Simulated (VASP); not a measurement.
Input of a VASP 6.6.1 run:

File POSCAR:

```
TiTe2
1.0
    3.7673810846      0.0000000000      0.0000000000
   -1.8836905423      3.2626477250      0.0000000000
    0.0000000000      0.0000000000     31.5739865632
Ti Te
1 2
Direct
    0.3333333333      0.6666666667      0.2850447783
    0.6666666667      0.3333333333      0.3408505278
    0.6666666667      0.3333333333      0.2292390288
```

The input INCAR.step1:

```
ALGO = Normal
DIPOL = 0.5 0.5 0.285
EDIFF = 1E-5
ENCUT = 520
GGA = PE
IDIPOL = 3
ISIF = 2
ISMEAR = 0
LASPH = T
LCHARG = F
LDIPOL = T
LREAL = F
LWAVE = T
NBANDS = 19
NELM = 60
PREC = Accurate
SIGMA = 0.01
```

Contents of INCAR.step2:

```
AEXX = 0.25
ALGO = Normal
DIPOL = 0.5 0.5 0.285
EDIFF = 1E-6
ENCUT = 520
IDIPOL = 3
ISIF = 2
ISMEAR = 0
ISTART = 1
LASPH = T
LCHARG = F
LDIPOL = T
LHFCALC = T
LMIXTAU = T
LREAL = F
LWAVE = F
METAGGA = R2SCAN
NBANDS = 19
NELM = 60
PREC = Accurate
PRECFOCK = Normal
SIGMA = 0.01
```

File KPOINTS:

```
k-points
0
Gamma
  6 6 1
```

Potentials or basis: VASP PAW PBE potentials, release 64 (Ti_sv, Te).

The run is started by

```sh
$ cat potpaw_PBE.64/Ti_sv/POTCAR potpaw_PBE.64/Te/POTCAR > POTCAR
$ cp INCAR.step1 INCAR
$ mpirun -np 1 vasp_std > vasp.out
$ cp INCAR.step2 INCAR
$ mpirun -np 1 vasp_std > vasp.out
```

(1) What does it give for the band gap on the k mesh?

(2) Estimate the largest force.

Answers

(1) 1.99 eV (least direct gap 2.32 eV).

(2) 0.362 eV/Å.

Caveat: the PAW data sets were made with another functional, which shifts forces and pressure a little; spin-orbit coupling is left out, which moves the levels of the heavy elements.

The r2SCAN0 single point behind this (3 atoms in its input) took 59 min of wall time on one MPI rank of Intel Xeon Platinum 8259CL (Skylake/Cascade Lake). The host was shared, so the time is rough.
